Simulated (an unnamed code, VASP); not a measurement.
Ti3W2 in VASP and in the unnamed code

```xyz
10
Lattice="1.5939 2.2886 0.0000 4.7817 -2.2886 0.0000 1.5939 0.0000 -11.2927" Properties=species:S:1:pos:R:3 pbc="T T T"
Ti    1.5939    0.0000    0.0000
Ti    4.7817    0.0000    0.0000
Ti    3.1878    0.0000   -6.8840
Ti    6.3756    0.0000   -6.8840
Ti    1.5939    0.0000   -4.4087
Ti    4.7817    0.0000   -4.4087
W     3.1878    0.0000   -2.2283
W     6.3756    0.0000   -2.2283
W     1.5939    0.0000   -9.0643
W     4.7817    0.0000   -9.0643
```

Alike in both runs: task single point; functional PBE; k mesh 8 × 4 × 2; occupations gaussian, width 0.2 eV; no spin polarisation.

|  | VASP | unnamed code |
| --- | --- | --- |
| version | VASP 6.6.1 | unnamed code |
| potentials or method | VASP PAW PBE potentials, release 64 (Ti_sv, W_sv) | scalar-relativistic, plane waves, PAW |
| plane-wave cutoff (eV) | 520 | 420 |
| valence electrons in the cell | 128 | 128 |

The unnamed code gave:

- gap on the k mesh at the Fermi level (eV): none
- pressure (GPa): 0.0
- traceless stress, the component that is largest in VASP (GPa): -0.29
- rms of the force components (eV/Å): 0.010

Estimate VASP's values.

gap on the k mesh at the Fermi level (eV): none; pressure (GPa): 0.0; traceless stress, the component that is largest in VASP (GPa): -0.29; rms of the force components (eV/Å): 0.015.

Atom by atom the forces differ by 0.006 eV/Å (rms over components). A gap of «none» marks a metal or a gap that the smearing closes.

Neither program's run includes spin-orbit coupling.

How long it took:

|  | VASP | unnamed code |
| --- | --- | --- |
| wall time | not given | 18 s |
| run on | 1 core | 1 thread |
| processor | Intel Xeon 6975P-C (Granite Rapids) | Intel Xeon Platinum 8488C (Sapphire Rapids) |
| launch command | `mpirun -np 1 vasp_std > vasp.out` | `dft run input.yaml --threads 1 --pin off --max-ram 3072MiB --backend cpu --events-out ev --progress --plain --runs-dir out` |

Each run was timed once on a host shared with other jobs, which can slow it. A time includes anything else that the run computed. The unnamed code was a development build.
